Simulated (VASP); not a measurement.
## KTaO3: elastic constants with LDA

Crystal: KTaO3.

```
CELL_PARAMETERS angstrom
3.95198 0.00000 0.00000
0.00000 3.95198 0.00000
0.00000 0.00000 3.95198
ATOMIC_POSITIONS crystal
K 0.50000 0.50000 0.50000
Ta 0.00000 0.00000 0.00000
O 0.50000 0.00000 0.00000
O 0.00000 0.50000 0.00000
O 0.00000 0.00000 0.50000
```

```
Program                   : VASP 6.6.1
Task                      : elastic constants
Functional                : LDA
Potentials or basis       : VASP PAW LDA potentials, release 64 (K_sv, Ta_pv, O)
Cutoff                    : 600 eV
k mesh                    : 8 × 8 × 8
Occupations               : gaussian, width 0.01 eV
Spin                      : no spin polarisation
Dipole correction         : no
Ions in elastic constants : relaxed
Further INCAR settings    : ALGO = Normal; EDIFF = 1e-08; NBANDS = 27; IBRION = 6; POTIM = 0.015; NSW = 1; ISIF = 3
```

```
Elastic constants C11, C12, C44                         : 501, 84, 101 GPa
Voigt bulk modulus                                      : 223 GPa
Highest phonon frequency at Γ, LO-TO splitting left out : 566 cm⁻¹
```

Phonon frequencies in cm⁻¹ (negative: imaginary):
```csv
q point,frequencies
"(0.000, 0.000, 0.000)",-1 -1 -1 117 117 117 185 185 185 245 245 245 566 566 566
```

Elastic tensor in Voigt notation (GPa, in the Cartesian axes of the cell as first typed):
```
501  84  84   0   0   0
 84 501  84   0   0   0
 84  84 501   0   0   0
  0   0   0 101   0   0
  0   0   0   0 101   0
  0   0   0   0   0 101
```

Clamped-ion elastic tensor (GPa):
```
501  84  84   0   0   0
 84 501  84   0   0   0
 84  84 501   0   0   0
  0   0   0 101   0   0
  0   0   0   0 101   0
  0   0   0   0   0 101
```

It took 49 min on 1 thread of Oxide Virtual Turin-like Processor, on a shared host, peak memory 0.55 GiB.

Pressure term: the cell is under a pressure of 1.1 GPa, the mean of the first three numbers on the first "in kB" line of OUTCAR. By the convention of its IBRION = 6 tables, VASP leaves the pressure out of the nine constants of the upper-left block (C11, C12, …, C33). The slopes of stress against strain, which give the moduli and decide stability, include it. So 1.1 GPa was added to those nine, and the others, such as C44, are unchanged. That makes C11 501 GPa in place of 500, and the Voigt bulk modulus 223 GPa in place of 222.

Caveat: the cell is under stress, which shifts elastic constants.
